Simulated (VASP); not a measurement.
# Si3Sn2 (P6_3/mmc) in VASP: a series of runs, part 2 of 2

VASP 6.6.1.

### Step 4. Relaxation of cell and atoms, PBE

Contents of INCAR:

```
PREC = Accurate
ENCUT = 600
EDIFF = 1E-6
ISMEAR = 0
SIGMA = 0.1
LREAL = False
LASPH = True
NELM = 60
ALGO = Normal
ISIF = 3
LWAVE = False
LCHARG = False
GGA = PE
IBRION = 2
NSW = 90
EDIFFG = -0.04
```

Contents of KPOINTS:

```
Automatic mesh
0
Gamma
  6 6 1
```

Contents of POSCAR:

```
Si3Sn2
1.0
    3.0714875300      0.0000000000      0.0000000000
   -1.5357437600      2.6599862300      0.0000000000
    0.0000000000      0.0000000000     24.9032476700
Si Sn
6 4
Direct
    0.6666666700      0.3333333300      0.7500000000
    0.6666666700      0.3333333300      0.1500000000
    0.6666666700      0.3333333300      0.3500000000
    0.3333333300      0.6666666700      0.6500000000
    0.3333333300      0.6666666700      0.8500000000
    0.3333333300      0.6666666700      0.2500000000
    0.6666666700      0.3333333300      0.9500000000
    0.6666666700      0.3333333300      0.5500000000
    0.3333333300      0.6666666700      0.0500000000
    0.3333333300      0.6666666700      0.4500000000
```

Started as:

```sh
cat potpaw_PBE.64/Si/POTCAR potpaw_PBE.64/Sn_d/POTCAR > POTCAR
mpirun -np 1 vasp_std > vasp.out
```

Wall time 15 min (1 thread of Intel Xeon 6975P-C (Granite Rapids), shared host); peak memory 0.45 GiB.

Results (log left out):

```yaml
Free_energy: -44.6637 eV
Relaxed_volume: 21.43 Å³/atom
Relaxed_cell: a = 3.602 Å, b = 3.602 Å, c = 19.076 Å, α = 90.00°, β = 90.00°, γ = 120.00°
Space_group_after_relaxing_to_0.1_Å: P6_3/mmc (No. 194)
Energy_gained_by_relaxing: 415.0 meV/atom
Ionic_steps: 17
Pressure_after_relaxing: 0.1 GPa
Largest_force_after_relaxing: 0.029 eV/Å
Band_gap_on_the_k_mesh: zero (bands 40 and 41 overlap by 3.23 eV)
```

Forces on the atoms (eV/Å):
```
Si   0.000  0.000  0.000
Si   0.000  0.000  0.029
Si   0.000  0.000 -0.029
Si   0.000  0.000  0.029
Si   0.000  0.000 -0.029
Si   0.000  0.000  0.000
Sn   0.000  0.000 -0.012
Sn   0.000  0.000  0.012
Sn   0.000  0.000  0.012
Sn   0.000  0.000 -0.012
```

Stress tensor (GPa, compression positive):
```
0.09 0.00 0.00
0.00 0.09 0.00
0.00 0.00 0.17
```

The path:
| step | energy change (eV) | largest force (eV/Å) | pressure (GPa) | volume (Å³) |
| --- | --- | --- | --- | --- |
| 1 | 0.0000 | 1.6253 | 2.14 | 203.46 |
| 2 | -0.9098 | 1.0987 | -1.64 | 211.39 |
| 3 | -1.1895 | 0.9166 | -3.08 | 217.16 |
| 4 | -1.4953 | 1.1568 | -5.07 | 228.35 |
| 5 | -2.2262 | 1.3105 | -2.06 | 215.96 |
| 6 | -2.5643 | 1.4176 | 12.20 | 185.23 |
| 7 | -2.9369 | 1.5763 | 5.49 | 194.75 |
| 8 | -3.2513 | 1.1986 | 6.77 | 194.54 |
| 9 | -2.8684 | 1.6634 | 11.64 | 192.53 |
| 10 | -3.5970 | 0.4590 | 7.83 | 194.02 |
| 11 | -4.0763 | 0.2827 | 2.18 | 207.49 |
| 12 | -4.1401 | 0.1405 | -0.18 | 214.94 |
| 13 | -4.1400 | 0.1329 | -0.31 | 215.37 |
| 14 | -4.1429 | 0.0855 | -0.24 | 215.23 |
| 15 | -4.1456 | 0.0304 | -0.05 | 214.92 |
| 16 | -4.1482 | 0.0098 | 0.03 | 214.65 |
| 17 | -4.1495 | 0.0286 | 0.12 | 214.34 |

Final structure:
```yaml
crystal:
  lattice:
    - [3.60201, 0.00000, 0.00000]
    - [-1.80100, 3.11943, 0.00000]
    - [0.00000, 0.00000, 19.07580]
  atoms:
    - { symbol: Si, position: [0.66667, 0.33333, 0.75000] }
    - { symbol: Si, position: [0.66667, 0.33333, 0.17676] }
    - { symbol: Si, position: [0.66667, 0.33333, 0.32324] }
    - { symbol: Si, position: [0.33333, 0.66667, 0.67676] }
    - { symbol: Si, position: [0.33333, 0.66667, 0.82324] }
    - { symbol: Si, position: [0.33333, 0.66667, 0.25000] }
    - { symbol: Sn, position: [0.66667, 0.33333, 0.93180] }
    - { symbol: Sn, position: [0.66667, 0.33333, 0.56820] }
    - { symbol: Sn, position: [0.33333, 0.66667, 0.06820] }
    - { symbol: Sn, position: [0.33333, 0.66667, 0.43180] }
```

Levels at points of the mesh, in eV from the Fermi level:
```csv
k point,band 36,band 37,band 38,band 39,band 40,band 41,band 42,band 43,band 44,band 45
"(0.00, 0.00, 0.00)",1.46,1.90,2.07,2.32,2.32,2.45,2.45,3.15,3.15,3.15
"(0.50, 0.00, 0.00)",-2.39,-2.34,-1.92,-1.01,-0.01,0.05,0.27,0.42,0.60,0.93
```

Caveat: the k points lie up to 0.34 Å⁻¹ apart in the final cell, too coarse for converged energies and pressures of a metal; a cell axis changed by over 15 % at a fixed basis, so the end point is rough; spin-orbit coupling is left out, which moves the levels of the heavy elements.

### Step 5. Single point, PBE

This run uses another cell than the first one, of 21.77 Å³/atom.

Contents of INCAR:

```
SYSTEM = Si3Sn2
  PREC = Accurate
  ENCUT = 520
  EDIFF = 1E-6
  ISMEAR = 0
  SIGMA = 0.1
  LREAL = .False.
  LASPH = .True.
  NELM = 100
  ALGO = Normal
  ISIF = 2
  LWAVE = .False.
  LCHARG = .False.
  GGA = PE
  NBANDS = 51
```

Contents of KPOINTS:

```
Automatic mesh
0
Gamma
  12 12 2
  0 0 0
```

Contents of POSCAR:

```
Si3Sn2
1.0
    3.5245585180      0.0000000000      0.0000000000
   -1.7622792590      3.0523572137      0.0000000000
    0.0000000000      0.0000000000     20.2346083507
Si Sn
6 4
Direct
    0.6666666667      0.3333333333      0.7500000000
    0.6666666667      0.3333333333      0.1815084673
    0.6666666667      0.3333333333      0.3184915327
    0.3333333333      0.6666666667      0.6815084673
    0.3333333333      0.6666666667      0.8184915327
    0.3333333333      0.6666666667      0.2500000000
    0.6666666667      0.3333333333      0.9332415614
    0.6666666667      0.3333333333      0.5667584386
    0.3333333333      0.6666666667      0.0667584386
    0.3333333333      0.6666666667      0.4332415614
```

Potentials or basis: VASP PAW PBE potentials, release 64 (Si, Sn_d).

Started as:

```sh
cat potpaw_PBE.64/Si/POTCAR potpaw_PBE.64/Sn_d/POTCAR > POTCAR
mpirun -np 1 vasp_std > vasp.out
```

OUTCAR:

```text
SYSTEM = Si3Sn2
   PREC = Accurate
   ENCUT = 520
   EDIFF = 1E-6
   ISMEAR = 0
   LREAL = .False.
   LASPH = .True.
   NELM = 100
   ISIF = 2
   GGA = PE

 ion  position               nearest neighbor table
   1  0.667  0.333  0.750-   4 2.46   5 2.46   4 2.46   5 2.46   4 2.46   5 2.46
   2  0.667  0.333  0.182-   6 2.46   6 2.46   6 2.46   3 2.77   9 3.09   9 3.09   9 3.09
   3  0.667  0.333  0.318-   6 2.46   6 2.46   6 2.46   2 2.77  10 3.09  10 3.09  10 3.09
   4  0.333  0.667  0.682-   1 2.46   1 2.46   1 2.46   5 2.77   8 3.09   8 3.09   8 3.09
[... 1523 lines left out ...]
  external PRESSURE =      -0.9208745 kB  Pullay stress =       0.0000000 kB

 VOLUME and BASIS-vectors are now :
 -----------------------------------------------------------------------------
  energy-cutoff  :      520.00
  volume of cell :      217.69
      direct lattice vectors                 reciprocal lattice vectors
     3.524558518  0.000000000  0.000000000     0.283723478  0.163807826  0.000000000
    -1.762279259  3.052357214  0.000000000     0.000000000  0.327615652  0.000000000
     0.000000000  0.000000000 20.234608351     0.000000000  0.000000000  0.049420279

 POSITION                                       TOTAL-FORCE (eV/Angst)
 -----------------------------------------------------------------------------------
      1.76228      1.01745     15.17596        -0.000000     -0.000000      0.000000
      1.76228      1.01745      3.67275         0.000000      0.000000      0.009745
      1.76228      1.01745      6.44455         0.000000      0.000000     -0.009745
     -0.00000      2.03490     13.79006         0.000000      0.000000      0.009745
     -0.00000      2.03490     16.56186         0.000000     -0.000000     -0.009745
     -0.00000      2.03490      5.05865         0.000000      0.000000      0.000000
      1.76228      1.01745     18.88378        -0.000000      0.000000     -0.000613
      1.76228      1.01745     11.46814        -0.000000      0.000000      0.000613
     -0.00000      2.03490      1.35083         0.000000      0.000000      0.000613
     -0.00000      2.03490      8.76647        -0.000000     -0.000000     -0.000613
 -----------------------------------------------------------------------------------
    total drift:                                0.000000     -0.000000      0.000000

  FREE ENERGIE OF THE ION-ELECTRON SYSTEM (eV)
  ---------------------------------------------------
  free  energy   TOTEN  =       -44.7711119701 eV

  energy  without entropy=      -44.7470109821  energy(sigma->0) =      -44.75906148
```

stdout:

```text
POSCAR found type information on POSCAR SiSn
 POSCAR found :  2 types and      10 ions
 scaLAPACK will be used
 LDA part: xc-table for (Slater+PW92), standard interpolation
 POSCAR, INCAR and KPOINTS ok, starting setup
 FFT: planning ... GRIDC
 FFT: planning ... GRID_SOFT
 FFT: planning ... GRID
 WAVECAR not read
 entering main loop
```

It took 4.4 min on 1 thread of Intel Xeon 6975P-C (Granite Rapids), shared host; peak memory 0.52 GiB.

Results:

```
Free energy            : -44.7711 eV
Pressure               : -0.1 GPa
Largest force          : 0.010 eV/Å
Band gap on the k mesh : zero (bands 40 and 41 overlap by 4.75 eV)
```

Forces in eV/Å, atoms in the order of the input:
```
Si   0.000  0.000  0.000
Si   0.000  0.000  0.010
Si   0.000  0.000 -0.010
Si   0.000  0.000  0.010
Si   0.000  0.000 -0.010
Si   0.000  0.000  0.000
Sn   0.000  0.000 -0.001
Sn   0.000  0.000  0.001
Sn   0.000  0.000  0.001
Sn   0.000  0.000 -0.001
```

Caveat: spin-orbit coupling is left out, which moves the levels of the heavy elements.

### Step 6. Overview

| task | cell | k mesh | cutoff (eV) | gap on the mesh (eV) | pressure (GPa) | largest force (eV/Å) |
| --- | --- | --- | --- | --- | --- | --- |
| single point | a = 3.071, b = 3.071, c = 24.903 Å, angles 90.0, 90.0, 120.0°, 10 atoms, atomic positions A | 6 × 6 × 1 | 520 | none | 2.3 | 1.63 |
| single point | a = 3.541, b = 3.541, c = 19.822 Å, angles 90.0, 90.0, 120.0°, 10 atoms, atomic positions B | 6 × 6 × 1 | 520 | none | 0.1 | 0.04 |
| relaxation of cell and atoms | relaxed from a = 3.071, b = 3.071, c = 24.903 Å, angles 90.0, 90.0, 120.0°, 10 atoms, atomic positions A | 6 × 6 × 1 | 600 | none | 0.1 | 0.03 |
| single point | a = 3.525, b = 3.525, c = 20.235 Å, angles 90.0, 90.0, 120.0°, 10 atoms, atomic positions C | 12 × 12 × 2 | 520 | none | -0.1 | 0.01 |

Alike in all rows: level PBE; potentials or basis VASP PAW PBE potentials, release 64 (Si, Sn_d); no spin polarisation; smearing gaussian 0.1 eV.

Caveats: some runs use coarse meshes; spin-orbit coupling is left out, which moves the levels of the heavy elements; forces of over 1 eV/Å act on the atoms, so gaps and moduli don't describe the material at rest (at least some runs); a cell axis changed by over 15 % at a fixed basis, so the end point is rough (at least some runs).

Absolute energies hang on the potentials; compare differences alone.
